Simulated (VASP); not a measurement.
# Ti3S in VASP: settings compared

Aim: see how the results for Ti3S move with the level of theory and the settings. Levels: PBE, revPBE. Tasks: relaxation of the atoms, single point.

Program: VASP 6.6.1. These are calculated values, not measurements. Logs are shortened: lines on timing, memory, paths and dates and some standing lists are left out, and cuts for length are marked.

**1. The cell of the first run**

The cell holds a slab with vacuum, 4 atoms: a = 2.908 Å, b = 2.908 Å, c = 19.306 Å, α = 90.00°, β = 90.00°, γ = 90.00°.

**2. Relaxation of the atoms, PBE**

File INCAR:

```
ALGO = Normal
DIPOL = 0.5 0.5 0.346
EDIFF = 1E-7
EDIFFG = -0.025
ENCUT = 450
GGA = PE
GGA_COMPAT = False
IBRION = 2
IDIPOL = 3
ISIF = 2
ISMEAR = 0
LASPH = True
LCHARG = False
LDIPOL = True
LREAL = False
LWAVE = False
NELM = 120
NELMDL = -8
NELMIN = 4
NSW = 36
PREC = Accurate
SIGMA = 0.1
```

File KPOINTS:

```
k-points
0
Gamma
  9 9 1
```

File POSCAR:

```
Ti3S
1.0
    2.9075446938      0.0000000000      0.0000000000
    0.0000000000      2.9075446938      0.0000000000
    0.0000000000      0.0000000000     19.3059826608
Ti S
3 1
Selective dynamics
Direct
    0.5000000000      0.5000000000      0.2071896609  F F F
    0.0000000000      0.0000000000      0.3057583584  F F F
    0.5000000000      0.5000000000      0.4043297250  F F F
    1.0000000000      1.0000000000      0.4656701548  F F T
```

Potentials or basis: VASP PAW PBE potentials, release 64 (Ti_sv, S).

Command:

```
$ cat potpaw_PBE.64/Ti_sv/POTCAR potpaw_PBE.64/S/POTCAR > POTCAR
$ mpirun -np 1 vasp_std > vasp.out
```

OUTCAR:

```text
EDIFF = 1E-7
   EDIFFG = -0.025
   ENCUT = 450
   GGA = PE
   IBRION = 2
   ISIF = 2
   ISMEAR = 0
   LASPH = True
   LREAL = False
   NELM = 120
   NELMDL = -8
   NELMIN = 4
   NSW = 36
   PREC = Accurate

 ion  position               nearest neighbor table
   1  0.500  0.500  0.207-   2 2.80   2 2.80   2 2.80   2 2.80
   2  0.000  0.000  0.306-   1 2.80   1 2.80   1 2.80   1 2.80   3 2.80   3 2.80   3 2.80   3 2.80

   3  0.500  0.500  0.404-   4 2.37   4 2.37   4 2.37   4 2.37   2 2.80   2 2.80   2 2.80   2 2.80

   4  0.000  0.000  0.466-   3 2.37   3 2.37   3 2.37   3 2.37

  LATTYP: Found a simple tetragonal cell.
 ALAT       =     2.9075446938
 C/A-ratio  =     6.6399607552

  Lattice vectors:

 A1 = (   2.9075446938,   0.0000000000,   0.0000000000)
 A2 = (   0.0000000000,   2.9075446938,   0.0000000000)
 A3 = (   0.0000000000,   0.0000000000,  19.3059826608)

Analysis of symmetry for initial positions (statically):
=====================================================================
 Subroutine PRICEL returns:
 Original cell was already a primitive cell.

 Routine SETGRP: Setting up the symmetry group for a
 simple tetragonal supercell.

 Subroutine GETGRP returns: Found  8 space group operations
 (whereof  8 operations were pure point group operations)
 out of a pool of 16 trial point group operations.

The static configuration has the point symmetry C_4v.

Analysis of symmetry for dynamics (positions and initial velocities):
=====================================================================
 Subroutine PRICEL returns:
 Original cell was already a primitive cell.

 Routine SETGRP: Setting up the symmetry group for a
 simple tetragonal supercell.

 Subroutine GETGRP returns: Found  8 space group operations
 (whereof  8 operations were pure point group operations)
 out of a pool of 16 trial point group operations.

The dynamic configuration has the point symmetry C_4v.

Analysis of constrained symmetry for selective dynamics:
=====================================================================
 Subroutine PRICEL returns:
 Original cell was already a primitive cell.

 Routine SETGRP: Setting up the symmetry group for a
 simple tetragonal supercell.

 Subroutine GETGRP returns: Found  8 space group operations
 (whereof  8 operations were pure point group operations)
 out of a pool of 16 trial point group operations.

[... 107 lines left out ...]
   EMIN   =  10.00;   EMAX   =-10.00  energy-range for DOS
   EFERMI =   0.00;   METHOD = LEGACY
   ISMEAR =     0;   SIGMA  =   0.10  broadening in eV -4-tet -1-fermi 0-gaus
   EFERMI_NEDOS =   21; number of points for ismear=-14 and -15
   IALGO  =     38    algorithm
   IMIX   =      4    mixing-type and parameters
     AMIX     =   0.40;   BMIX     =  1.00
     AMIX_MAG =   1.60;   BMIX_MAG =  1.00
  volume/ion in A,a.u.               =      40.80       275.35
  Fermi-wavevector in a.u.,A,eV,Ry     =   1.041301  1.967774 14.752908  1.084308
  Thomas-Fermi vector in A             =   2.175916
   LORBIT       =      0    0 simple, 1 ext, 2 COOP (PROOUT), +10 PAW based schemes
   GGA     = PE    functional components
   LHFCALC =     F    Hartree Fock is set to
   AEXX    =    0.0000 exact exchange contribution
   IVDW    =     0    specifies the selected vdW correction
   LEPSILON=     F    determine dielectric tensor
   LRPA    =     F    only Hartree local field effects (RPA)
 conjugate gradient relaxation of ions
 non-spin polarized calculation
 Gauss-broadening in eV      SIGMA  =   0.10
  energy-cutoff  :      450.00
  volume of cell :      163.21
 maximum number of plane-waves:      3564
   NGX = 11   NGY = 11   NGZ = 67

 dipolmoment           0.000000      0.000000     -0.185394 electrons x Angstroem

--------------------------------------- Ionic step        1  -------------------------------------------

 number of electron      42.0000031 magnetization

 Free energy of the ion-electron system (eV)
  ---------------------------------------------------
  ext. energy  EPLUGINS =         0.00000000
  ---------------------------------------------------
  free energy    TOTEN  =       -28.30199174 eV

  energy without entropy =      -28.26239027  energy(sigma->0) =      -28.28219101

------------------------ aborting loop because EDIFF is reached ----------------------------------------

  FORCE on cell =-STRESS in cart. coord.  units (eV):
  Direction    XX          YY          ZZ          XY          YZ          ZX
  --------------------------------------------------------------------------------------
  -------------------------------------------------------------------------------------
  Total        6.7549649      6.7549649     -0.2153496      0.0000000      0.0000000      0.0000000
  in kB       66.3115173     66.3115173     -2.1140246      0.0000000      0.0000000      0.0000000
  external PRESSURE =      43.5030034 kB  Pullay stress =       0.0000000 kB
[... 63 lines left out ...]
--------------------------------------- Ionic step        3  -------------------------------------------

 number of electron      42.0000029 magnetization

 dipolmoment           0.000000      0.000000      0.026241 electrons x Angstroem

 Free energy of the ion-electron system (eV)
  ---------------------------------------------------
  ext. energy  EPLUGINS =         0.00000000
  ---------------------------------------------------
  free energy    TOTEN  =       -28.30456849 eV

  energy without entropy =      -28.26448364  energy(sigma->0) =      -28.28452607

 E-fermi :   0.9008     XC(G=0):  -5.3233

 val. band max:        0.8904906398   @ k =   0.2222   0.0000   0.0000
 cond. band min:       0.9054465929   @ k =   0.1111   0.0000   0.0000
 fundamental gap:      0.0149559531
 Fermi energy:         0.9008431624

 k-point     1 :       0.0000    0.0000    0.0000
  band No.  band energies     occupation
      1     -55.8983      2.00000
      2     -55.6654      2.00000
      3     -55.4880      2.00000
      4     -32.3213      2.00000
      5     -32.1165      2.00000
      6     -31.9466      2.00000
[... 409 lines left out ...]
     24       3.3684      0.00000
     25       3.4908      0.00000

------------------------ aborting loop because EDIFF is reached ----------------------------------------

 vacuum level on the upper side and lower side of the slab       (xc-potential included)         0.140        -0.464

  FORCE on cell =-STRESS in cart. coord.  units (eV):
  Direction    XX          YY          ZZ          XY          YZ          ZX
  --------------------------------------------------------------------------------------
  -------------------------------------------------------------------------------------
  Total        7.1118636      7.1118636     -0.0481408      0.0000000      0.0000000      0.0000000
  in kB       69.8150883     69.8150883     -0.4725843      0.0000000      0.0000000      0.0000000
  external PRESSURE =      46.3858641 kB  Pullay stress =       0.0000000 kB
[... 19 lines left out ...]
  FREE ENERGIE OF THE ION-ELECTRON SYSTEM (eV)
  ---------------------------------------------------
  free  energy   TOTEN  =       -28.3045684946 eV

  energy  without entropy=      -28.2644836368  energy(sigma->0) =      -28.28452607

 reached required accuracy - stopping structural energy minimisation

 vacuum level on the upper side and lower side of the slab         5.325         4.709
```

OSZICAR:

```text
N       E                     dE             d eps       ncg     rms          rms(c)
DAV:   1     0.462774546482E+03    0.46277E+03   -0.21836E+04   846   0.153E+03
DAV:   2     0.330427316664E+02   -0.42973E+03   -0.42576E+03   817   0.476E+02
DAV:   3    -0.247228496864E+02   -0.57766E+02   -0.57173E+02  1351   0.151E+02
DAV:   4    -0.328110148138E+02   -0.80882E+01   -0.80671E+01  1147   0.475E+01
[... 51 lines left out ...]
DAV:  11    -0.283045680006E+02   -0.21662E-06   -0.54377E-08   567   0.181E-03    0.842E-04
DAV:  12    -0.283045681813E+02   -0.18062E-06   -0.20745E-08   501   0.955E-04    0.396E-04
DAV:  13    -0.283045683640E+02   -0.18270E-06   -0.20821E-08   516   0.759E-04    0.132E-04
DAV:  14    -0.283045684792E+02   -0.11526E-06   -0.19875E-08   490   0.522E-04    0.192E-04
DAV:  15    -0.283045684946E+02   -0.15355E-07   -0.37547E-09   423   0.393E-04
   3 F= -.28304568E+02 E0= -.28284526E+02  d E =-.257676E-02
```

CONTCAR:

```text
Ti3S
   1.00000000000000
     2.9075446937999998    0.0000000000000000    0.0000000000000000
     0.0000000000000000    2.9075446937999998    0.0000000000000000
     0.0000000000000000    0.0000000000000000   19.3059826608000016
  Ti              S
     3     1
Selective dynamics
Direct
     0.5000000000000000    0.5000000000000000    0.2071896608999992   F   F   F
     0.0000000000000000    0.0000000000000000    0.3057583583999985   F   F   F
     0.5000000000000000    0.5000000000000000    0.4043297249999966   F   F   F
     0.0000000000000000    0.0000000000000000    0.4643743097976741   F   F   T

  0.00000000E+00  0.00000000E+00  0.00000000E+00
  0.00000000E+00  0.00000000E+00  0.00000000E+00
  0.00000000E+00  0.00000000E+00  0.00000000E+00
  0.00000000E+00  0.00000000E+00  0.00000000E+00
```

Run time: 5.8 min. Hardware: 1 thread of Intel Xeon 8259CL, shared host; peak memory 0.25 GiB.

What came out:

```
Free energy               : -28.3046 eV
Energy gained by relaxing : 0.6 meV/atom
Ionic steps               : 3
Band gap on the k mesh    : zero (bands 21 and 22 overlap by 0.18 eV)
```

The path:
```csv
step,energy change (eV),largest force on free atoms (eV/Å),pressure (GPa)
1,0.0000,0.1922,4.35
2,-0.0015,0.1260,4.46
3,-0.0026,0.0122,4.64
```

Final structure:
```
CELL_PARAMETERS angstrom
2.90754 0.00000 0.00000
0.00000 2.90754 0.00000
0.00000 0.00000 19.30598
ATOMIC_POSITIONS crystal
Ti 0.50000 0.50000 0.20719
Ti 0.00000 0.00000 0.30576
Ti 0.50000 0.50000 0.40433
S 0.00000 0.00000 0.46437
```

**3. Single point, revPBE**

File INCAR:

```
  PREC = Accurate
  ENCUT = 400
  EDIFF = 1E-6
  ISMEAR = 0
  SIGMA = 0.1
  LREAL = F
  LASPH = T
  NELM = 120
  ALGO = Normal
  ISIF = 2
  LWAVE = F
  LCHARG = F
  LDIPOL = T
  IDIPOL = 3
  DIPOL = 0.5 0.5 0.360
  GGA = RE
  NBANDS = 29
  GGA_COMPAT = F
  NELMDL = -8
```

File KPOINTS:

```
regular mesh
0
Gamma
  9 9 1
```

File POSCAR:

```
Ti3S
1.0
    2.9075446938      0.0000000000      0.0000000000
    0.0000000000      2.9075446938      0.0000000000
    0.0000000000      0.0000000000     19.3059826608
Ti S
3 1
Direct
    0.5000000000      0.5000000000      0.2071896609
    0.0000000000      0.0000000000      0.3057583584
    0.5000000000      0.5000000000      0.4043297250
    0.5000000000      0.5000000000      0.5245891987
```

Potentials or basis: VASP PAW PBE potentials, release 64 (Ti_sv, S).

Command:

```
$ cat potpaw_PBE.64/Ti_sv/POTCAR potpaw_PBE.64/S/POTCAR > POTCAR
$ mpirun -np 1 vasp_std > vasp.out
```

Run time: 1.7 min. Hardware: 1 thread of Intel Xeon 8481C, shared host; peak memory 0.23 GiB.

Results (log left out):

```
Free energy            : -25.2652 eV
Largest force          : 0.595 eV/Å
Band gap on the k mesh : zero (bands 21 and 22 overlap by 0.98 eV)
```

Forces in eV/Å, atoms in the order of the input:
```
Ti   0.000  0.000 -0.162
Ti   0.000  0.000 -0.527
Ti   0.000  0.000  0.595
S    0.000  0.000  0.095
```

Levels at points of the mesh, in eV from the Fermi level:
| k point | band 19 | band 20 | band 21 | band 22 | band 23 | band 24 |
| --- | --- | --- | --- | --- | --- | --- |
| (0.00, 0.00, 0.00) | -0.56 | 0.00 | 0.66 | 0.66 | 0.82 | 1.34 |

Caveat: the PAW data sets were made with another functional, which shifts forces and pressure a little.
